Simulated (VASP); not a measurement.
Runs of VASP 6.6.1 on MnO. The structure is that of space group Fm-3m (No. 225), or close to it. The cells are those of the table. 

```csv
level,potentials or basis,cell,k mesh,cutoff (eV),smearing,grid for exact exchange (PRECFOCK),share of exact exchange,screening parameter,gap on the mesh (eV),pressure (GPa),moment (μB)
r2SCAN,"VASP PAW PBE potentials, release 64 (Mn_sv, O_h)","a = 3.081 Å, angles 60.0°, 2 atoms",10 × 10 × 10,1480,fermi-dirac 0.05 eV,-,-,-,none,10.7,4.97
HSE06,"VASP PAW PBE potentials, release 64 (Mn_pv, O)","a = 3.166 Å, angles 60.0°, 2 atoms",6 × 6 × 6,520,fermi-dirac 0.05 eV,Normal,0.25,0.2079 1/Å,1.21,-1.8,5.00
PBE,"VASP PAW PBE potentials, release 64 (Mn_pv, O)","a = 3.145 Å, angles 60.0°, 2 atoms",10 × 10 × 10,600,gaussian 0.019 eV,-,-,-,none,0.2,4.80
HF,"VASP PAW PBE potentials, release 64 (Mn_pv, O)","a = 3.124 Å, angles 60.0°, 2 atoms",5 × 5 × 5,520,fermi-dirac 0.05 eV,Normal,1,-,11.37,12.9,5.00
B3LYP5,"VASP PAW PBE potentials, release 64 (Mn_pv, O)","a = 3.145 Å, angles 60.0°, 2 atoms",6 × 6 × 6,520,fermi-dirac 0.05 eV,Normal,0.2,-,1.89,6.0,5.00
HSE06,"VASP PAW PBE potentials, release 64 (Mn_pv, O)","a = 3.207 Å, angles 60.0°, 2 atoms",6 × 6 × 6,520,fermi-dirac 0.05 eV,Normal,0.25,0.2079 1/Å,1.14,(a),5.00
HF,"VASP PAW PBE potentials, release 64 (Mn_pv, O)","a = 3.103 Å, angles 60.0°, 2 atoms",5 × 5 × 5,520,fermi-dirac 0.05 eV,Normal,1,-,11.49,(b),5.00
HSE06,"VASP PAW PBE potentials, release 64 (Mn_pv, O)","a = 3.145 Å, angles 60.0°, 2 atoms",6 × 6 × 6,520,fermi-dirac 0.05 eV,Normal,0.25,0.2079 1/Å,1.24,1.4,5.00
```

Alike in all rows: task single point; spin collinear, ferromagnetic start.

Problem. Estimate the missing entries.

Solution. (a) -7.3; (b) 17.5.

Caveats: some runs use coarse meshes; a cell with one magnetic atom can't hold antiferromagnetic order, which such compounds often take; the PAW data sets were made with another functional, which shifts forces and pressure a little (at least some runs); the cell stands under pressure (at least some runs); semilocal functionals often make such compounds metallic where correlation or magnetic order opens a gap, which also shifts bond lengths (at least some runs); an odd mesh through Γ misses points on the zone boundary, where band edges can lie (at least some runs); the cell stands under tension (at least some runs).

A gap of «none» marks levels without a gap at the run's occupations.

The runs don't all hold the same shells in valence.

Wall-clock times with 2 atoms in the input: PBE single point, 82 s on one MPI rank; r2SCAN single point, 9.5 min on one MPI rank; HSE06 single point (3 runs), 9.8 to 22 min each on 4 MPI ranks; B3LYP5 single point, 26 min on 4 MPI ranks; HF single point (2 runs), 28 to 29 min each on one MPI rank. They ran on various AMD EPYC and Intel Xeon processors. Launch command of the longest: `mpirun -np 1 vasp_std > vasp.out`. This isn't a like-for-like benchmark. The hosts were shared with other jobs, which can slow a run.
